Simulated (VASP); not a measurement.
# Nd2CdC2 in VASP: a series of runs, part 3 of 3

VASP 6.6.1. Earlier steps stand in the parts before.

### 6 Single point, PBE

This run uses another cell than the first one, of 18.56 Å³/atom.

The input, INCAR:

```
ALGO     = Normal         # electronic algorithm
EDIFF    = 1E-6           # SCF threshold, eV
ENCUT    = 600            # plane-wave cutoff, eV
GGA      = PE             # functional
GGA_COMPAT= False        
ISIF     = 2              # what is computed and relaxed
ISMEAR   = 0              # smearing method
LASPH    = True           # aspherical terms in the spheres
LCHARG   = True           # write CHGCAR
LELF     = True           # ELF
LMAXMIX  = 6              # l up to which the mixer works
LREAL    = False          # projectors in reciprocal space
LVHAR    = True         
LWAVE    = False          # write WAVECAR
NBANDS   = 53             # bands
NELM     = 200            # most SCF steps
PREC     = Accurate       # precision mode
SIGMA    = 0.1            # smearing width, eV
```

The input, KPOINTS:

```
k-points
0
Gamma
  4 4 8
```

The input, POSCAR:

```
Nd2CdC2
1.0
    7.2165865084      0.0000000000      0.0000000000
    0.0000000000      7.2165865084      0.0000000000
    0.0000000000      0.0000000000      3.5637553892
Nd Cd C
4 2 4
Direct
    0.8091530253      0.3091530253      0.5000000000
    0.6908469747      0.8091530253      0.5000000000
    0.1908469747      0.6908469747      0.5000000000
    0.3091530253      0.1908469747      0.5000000000
    0.5000000000      0.5000000000      0.0000000000
    0.0000000000      0.0000000000      0.0000000000
    0.4329099191      0.9329099191      0.0000000000
    0.9329099191      0.5670900809      0.0000000000
    0.0670900809      0.4329099191      0.0000000000
    0.5670900809      0.0670900809      0.0000000000
```

Potentials or basis: VASP PAW PBE potentials, release 64 (Nd_3, Cd, C), 4f in core.

Started as:

```bash
> cat potpaw_PBE.64/Nd_3/POTCAR potpaw_PBE.64/Cd/POTCAR potpaw_PBE.64/C/POTCAR > POTCAR
> mpirun -np 1 vasp_std > vasp.out
```

OUTCAR:

```text
EDIFF = 1E-6
   ENCUT = 600
   GGA = PE
   ISIF = 2
   ISMEAR = 0
   LASPH = True
   LREAL = False
   NELM = 200
   PREC = Accurate

 ion  position               nearest neighbor table
   1  0.809  0.309  0.500-   8 2.73   9 2.73   8 2.73   9 2.73   5 3.17   6 3.17   5 3.17   6 3.17
                             2 3.71   4 3.71   2 3.71   4 3.71
   2  0.691  0.809  0.500-   7 2.73  10 2.73   7 2.73  10 2.73   5 3.17   6 3.17   5 3.17   6 3.17
                             1 3.71   3 3.71   1 3.71   3 3.71
   3  0.191  0.691  0.500-   8 2.73   9 2.73   8 2.73   9 2.73   5 3.17   6 3.17   5 3.17   6 3.17
                             2 3.71   4 3.71   4 3.71   2 3.71
   4  0.309  0.191  0.500-   7 2.73  10 2.73   7 2.73  10 2.73   5 3.17   6 3.17   5 3.17   6 3.17
                             1 3.71   3 3.71   3 3.71   1 3.71
   5  0.500  0.500  0.000-   1 3.17   2 3.17   3 3.17   4 3.17   1 3.17   2 3.17   3 3.17   4 3.17

   6  0.000  0.000  0.000-   1 3.17   2 3.17   3 3.17   4 3.17   1 3.17   2 3.17   3 3.17   4 3.17

   7  0.433  0.933  0.000-  10 1.37   4 2.73   2 2.73   2 2.73   4 2.73
   8  0.933  0.567  0.000-   9 1.37   3 2.73   1 2.73   1 2.73   3 2.73
[... 219 lines left out ...]
      5     -15.0197      2.00000
      6     -14.7946      2.00000
[... 1333 lines left out ...]
     52       7.7802      0.00000
     53       9.2438      0.00000

 [... further k-points ...]

------------------------ aborting loop because EDIFF is reached ----------------------------------------

  FORCE on cell =-STRESS in cart. coord.  units (eV):
  Direction    XX          YY          ZZ          XY          YZ          ZX
  --------------------------------------------------------------------------------------
  -------------------------------------------------------------------------------------
  Total        0.5747753      0.5747753      0.3267283      0.0000000     -0.0000000      0.0000000
  in kB        4.9617756      4.9617756      2.8204977      0.0000000     -0.0000000      0.0000000
  external PRESSURE =       4.2480163 kB  Pullay stress =       0.0000000 kB

 VOLUME and BASIS-vectors are now :
 -----------------------------------------------------------------------------
  energy-cutoff  :      600.00
  volume of cell :      185.60
      direct lattice vectors                 reciprocal lattice vectors
     7.216586508  0.000000000  0.000000000     0.138569668  0.000000000  0.000000000
     0.000000000  7.216586508  0.000000000     0.000000000  0.138569668  0.000000000
     0.000000000  0.000000000  3.563755389     0.000000000  0.000000000  0.280602873

 POSITION                                       TOTAL-FORCE (eV/Angst)
 -----------------------------------------------------------------------------------
      5.83932      2.23103      1.78188         0.010528      0.010528     -0.000000
      4.98556      5.83932      1.78188        -0.010528      0.010528     -0.000000
      1.37726      4.98556      1.78188        -0.010528     -0.010528     -0.000000
      2.23103      1.37726      1.78188         0.010528     -0.010528      0.000000
      3.60829      3.60829      0.00000         0.000000      0.000000     -0.000000
      0.00000      0.00000      0.00000         0.000000      0.000000     -0.000000
      3.12413      6.73243      0.00000        -0.056167     -0.056167      0.000000
      6.73243      4.09245      0.00000        -0.056167      0.056167     -0.000000
      0.48416      3.12413      0.00000         0.056167     -0.056167      0.000000
      4.09245      0.48416      0.00000         0.056167      0.056167     -0.000000
 -----------------------------------------------------------------------------------
    total drift:                                0.000000      0.000000     -0.000000

  FREE ENERGIE OF THE ION-ELECTRON SYSTEM (eV)
  ---------------------------------------------------
  free  energy   TOTEN  =       -57.5471537272 eV

  energy  without entropy=      -57.5254552686  energy(sigma->0) =      -57.53630450
```

OSZICAR:

```text
N       E                     dE             d eps       ncg     rms          rms(c)
DAV:   1     0.768114964235E+03    0.76811E+03   -0.44974E+04  3188   0.172E+03
DAV:   2    -0.173416115923E+01   -0.76985E+03   -0.74476E+03  3367   0.431E+02
DAV:   3    -0.626341604283E+02   -0.60900E+02   -0.59874E+02  4412   0.108E+02
DAV:   4    -0.659307040494E+02   -0.32965E+01   -0.32789E+01  4680   0.200E+01
DAV:   5    -0.660602422326E+02   -0.12954E+00   -0.12946E+00  4315   0.355E+00    0.173E+01
DAV:   6    -0.577422952652E+02    0.83179E+01   -0.67672E+01  4272   0.389E+01    0.103E+01
DAV:   7    -0.577162059911E+02    0.26089E-01   -0.83378E+00  3710   0.107E+01    0.585E+00
DAV:   8    -0.576567822543E+02    0.59424E-01   -0.24136E+00  4056   0.475E+00    0.184E+00
DAV:   9    -0.575469098513E+02    0.10987E+00   -0.43018E-01  3889   0.208E+00    0.529E-01
DAV:  10    -0.575467706244E+02    0.13923E-03   -0.70374E-02  4432   0.726E-01    0.212E-01
DAV:  11    -0.575471151936E+02   -0.34457E-03   -0.40587E-03  4400   0.217E-01    0.110E-01
DAV:  12    -0.575471511441E+02   -0.35951E-04   -0.24746E-04  3979   0.780E-02    0.250E-02
DAV:  13    -0.575471531527E+02   -0.20086E-05   -0.35898E-05  4160   0.233E-02    0.760E-03
DAV:  14    -0.575471537272E+02   -0.57454E-06   -0.58179E-06  3667   0.859E-03
   1 F= -.57547154E+02 E0= -.57536304E+02  d E =-.216985E-01
```

Wall time 3 min (1 thread of Intel Xeon 6975P-C (Granite Rapids), shared host); peak memory 0.49 GiB.

Results:

```
Free energy            : -57.5472 eV
Pressure               : 0.4 GPa
Largest force          : 0.079 eV/Å
Band gap on the k mesh : zero (bands 42 and 43 overlap by 1.09 eV)
```

Forces on the atoms (eV/Å):
```
Nd   0.011  0.011  0.000
Nd  -0.011  0.011  0.000
Nd  -0.011 -0.011  0.000
Nd   0.011 -0.011  0.000
Cd   0.000  0.000  0.000
Cd   0.000  0.000  0.000
C   -0.056 -0.056  0.000
C   -0.056  0.056  0.000
C    0.056 -0.056  0.000
C    0.056  0.056  0.000
```

Stress tensor (GPa, compression positive):
```
0.50 0.00 0.00
0.00 0.50 0.00
0.00 0.00 0.28
```

Levels at points of the mesh, in eV from the Fermi level:
```tsv
k point	band 40	band 41	band 42	band 43	band 44	band 45
(0.00, 0.00, 0.00)	-0.53	-0.33	-0.33	0.32	0.82	0.82
(0.50, 0.00, 0.00)	-0.64	-0.49	-0.49	0.98	0.98	1.36
(0.50, 0.50, 0.00)	-0.66	-0.65	-0.65	1.12	1.12	1.30
(0.00, 0.00, 0.50)	-0.99	-0.22	-0.04	0.26	0.26	0.76
(0.50, 0.00, 0.50)	-1.66	-0.73	-0.73	0.61	0.61	1.42
(0.50, 0.50, 0.50)	-1.85	-1.66	-1.66	-0.77	-0.77	2.14
```

Caveat: spin-orbit coupling is left out, which moves the levels of the heavy elements; the 4f electrons are frozen in the core, so they carry no moment and show no levels.

### 7 Summary

| cell | k mesh | smearing | gap on the mesh (eV) | pressure (GPa) | largest force (eV/Å) |
| --- | --- | --- | --- | --- | --- |
| a = 7.907, b = 7.907, c = 4.382 Å, 10 atoms, atomic positions A | 3 × 3 × 4 | gaussian 0.2 eV | none | 0.2 | 0.02 |
| a = 7.142, b = 7.142, c = 3.604 Å, 10 atoms, atomic positions B | 2 × 2 × 4 | gaussian 0.2 eV | none | 0.4 | 0.07 |
| a = 7.142, b = 7.142, c = 3.604 Å, 10 atoms, atomic positions C | 4 × 4 × 6 | gaussian 0.1 eV | none | 0.8 | 0.15 |
| a = 3.548, b = 7.232, c = 7.232 Å, 10 atoms, atomic positions D | 6 × 4 × 4 | gaussian 0.2 eV | none | 0.5 | 0.05 |
| a = 7.217, b = 7.217, c = 3.564 Å, 10 atoms, atomic positions E | 4 × 4 × 8 | gaussian 0.1 eV | none | 0.4 | 0.08 |

Alike in all rows: task single point; level PBE; potentials or basis VASP PAW PBE potentials, release 64 (Nd_3, Cd, C), 4f in core; no spin polarisation; cutoff (eV) 600.

Caveats: some runs use coarse meshes; spin-orbit coupling is left out, which moves the levels of the heavy elements; the 4f electrons are frozen in the core, so they carry no moment and show no levels.

Absolute energies hang on the potentials; compare differences alone.
